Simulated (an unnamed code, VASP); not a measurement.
**One calculation of GaSb, two programs**

```
CELL_PARAMETERS angstrom
0.04504 3.10522 3.10522
3.10522 0.04504 3.10522
3.10522 3.10522 0.04504
ATOMIC_POSITIONS crystal
Ga 0.00102 0.00102 0.00102
Sb 0.24898 0.24898 0.24898
```

Change from the starting cell: strained cell.

Alike in both runs: functional PBE; k mesh 12 × 12 × 12; occupations gaussian, width 0.1 eV; no spin polarisation.

The unnamed code relaxed the structure, and its values are those at the end. VASP's run is a single point on that final structure, the one shown.

|  | VASP | unnamed code |
| --- | --- | --- |
| version | VASP 6.6.1 | unnamed code |
| potentials or method | VASP PAW PBE potentials, release 64 (Ga_d, Sb) | scalar-relativistic, plane waves, PAW |
| plane-wave cutoff (eV) | 500 | 420 |
| valence electrons in the cell | 18 | 28 |

```csv
,VASP,unnamed code,unnamed code less VASP
gap on the k mesh at the Fermi level (eV),none,none,-
pressure (GPa),1.2,1.1,-0.06
```

A gap of «none» marks a metal or a gap that the smearing closes. VASP's potentials hold 18 valence electrons a cell and the unnamed code's 28, so a difference there can come from the potentials and not from the codes. The unnamed code's warnings: stress scf threshold loose.

Neither program's run includes spin-orbit coupling.

How long it took:

|  | unnamed code | VASP |
| --- | --- | --- |
| wall time | 16 s | not given |
| run on | 4 threads | 1 core |
| processor | Intel Xeon Platinum 8259CL (Skylake/Cascade Lake) | Intel Xeon 8259CL |
| launch command | `dft run input.yaml --threads 4 --pin off --max-ram 8192MiB --backend cpu --events-out ev --progress --plain --runs-dir out` | `mpirun -np 1 vasp_std > vasp.out` |

Each time is that of a single run on a shared host, so it is rough. The unnamed code's time covers its whole relaxation, of 3 steps. The unnamed code was a development build. These times show the scale of the cost.
